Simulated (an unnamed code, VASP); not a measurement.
**Ge in VASP and in the unnamed code**

```
CELL_PARAMETERS angstrom
3.87688 0.00000 0.00000
-1.93844 3.35747 0.00000
0.00000 0.00000 4.24524
ATOMIC_POSITIONS crystal
Ge 0.00000 0.50000 0.33333
Ge 0.50000 0.50000 0.66667
Ge 0.50000 0.00000 0.00000
```

Alike in both runs: task relaxation of cell and atoms; functional PBE; k mesh 6 × 6 × 4; occupations gaussian, width 0.1 eV; no spin polarisation.

|  | VASP | unnamed code |
| --- | --- | --- |
| version | VASP 6.6.1 | unnamed code |
| potentials or method | VASP PAW PBE potentials, release 64 (Ge_d), cutoff 600 eV | scalar-relativistic, plane waves, PAW |
| valence electrons in the cell | 42 | 42 |

VASP gave:

```
gap on the k mesh at the Fermi level, each at its own relaxed structure (eV) : none
relaxed volume (Å³/atom)                                                     : 21.78
relaxed cell length with the largest relative difference (Å)                 : 4.137
```

Question: Which values does the unnamed code return?

Answer: gap on the k mesh at the Fermi level, each at its own relaxed structure (eV): none; relaxed volume (Å³/atom): 21.66; relaxed cell length with the largest relative difference (Å): 4.129.

A gap of «none» marks a metal or a gap that the smearing closes.

The k mesh is coarse, so the values compare programs but aren't converged. Noted on VASP's run: the volume moved by over 15 %.

Run times:

- unnamed code: 19 s of wall time on 1 thread of an Intel Xeon at 2.7 GHz, started by `dft run input.yaml --threads 1 --pin off --max-ram 2560MiB --backend cpu --events-out ev --progress --plain --runs-dir out`.

Each time is that of a single run on a shared host, so it is rough. The unnamed code's time covers its whole relaxation, of 5 steps. The unnamed code was a development build. These times show the scale of the cost.
